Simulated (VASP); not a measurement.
Runs of VASP 6.6.1 on I. The structure is that of space group Fm-3m (No. 225), or close to it. The cells are those of the table. 

| task | cell | k mesh | gap on the mesh (eV) | pressure (GPa) |
| --- | --- | --- | --- | --- |
| single point | a = 2.844 Å, angles 60.0°, 1 atom | 16 × 16 × 16 | none | 120.3 |
| relaxation of cell and atoms | relaxed to 120 GPa from a = 2.850 Å, angles 60.0°, 1 atom | 16 × 16 × 16 | none | 120.0 |
| single point | a = 3.562 Å, angles 60.0°, 1 atom | 13 × 13 × 13 | none | (a) |
| relaxation of cell and atoms | relaxed to 120 GPa from a = 2.844 Å, angles 60.0°, 1 atom | 16 × 16 × 16 | none | 120.0 |

Alike in all rows: level PBEsol; potentials or basis VASP PAW PBE potentials, release 64 (I); no spin polarisation; cutoff (eV) 500; smearing fermi-dirac 0.1 eV.

Question: Fill in the values left out.

Answer: (a) 0.0.

Caveats: the PAW data sets were made with another functional, which shifts forces and pressure a little; spin-orbit coupling is left out, which moves the levels of the heavy elements; an odd number of electrons without spin polarisation forces a metal; a magnetic or distorted state may lie lower; the cell is relaxed towards a set pressure, so the run minimises the enthalpy, not the energy (at least some runs); the cell stands under pressure (at least some runs).

A k mesh can miss the band edges, and the runs leave out spin-orbit coupling on I.

A gap of «none» marks levels without a gap at the run's occupations.

Wall times: PBEsol single point (2 runs), 14 to 24 s each on one MPI rank of Intel Xeon (Emerald Rapids); PBEsol cell relaxation (2 runs), 29 to 84 s each on one MPI rank of Intel Xeon 8481C. Launch command: `mpirun -np 1 vasp_std > vasp.out`. This isn't a like-for-like benchmark. The hosts were shared, so the times are rough.
